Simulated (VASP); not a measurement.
# MgO: single point with HSE06

The system is MgO.

```
Mg O
1.0
     0.00000    2.12719    2.12719
     2.12719    0.00000    2.12719
     2.12719    2.12719    0.00000
Mg O
1 1
Direct
  0.00000 0.00000 0.00000
  0.50000 0.50000 0.50000
```

```yaml
Program: VASP 6.6.1
Task: single point
Functional: HSE06
Potentials_or_basis: VASP PAW PBE potentials, release 64 (Mg, O)
Cutoff: 520 eV
k_mesh: 7 × 7 × 7
Occupations: fermi-dirac, width 0.01 eV
Spin: no spin polarisation
```

```yaml
Pressure: -6.2 GPa
Band_gap_on_the_k_mesh: 6.12 eV
```

Levels at points of the mesh, in eV from the valence-band top:
| k point | band 1 | band 2 | band 3 | band 4 | band 5 | band 6 | band 7 | band 8 | band 9 |
| --- | --- | --- | --- | --- | --- | --- | --- | --- | --- |
| (0.00, 0.00, 0.00) | -18.67 | 0.00 | 0.00 | 0.00 | 6.12 | 17.56 | 17.56 | 17.56 | 21.40 |

Wall time 15 min on 1 thread of Intel Xeon 8481C, on a shared host, peak memory 0.26 GiB.

Caveat: the cell stands under tension; the PAW data sets were made with another functional, which shifts forces and pressure a little.
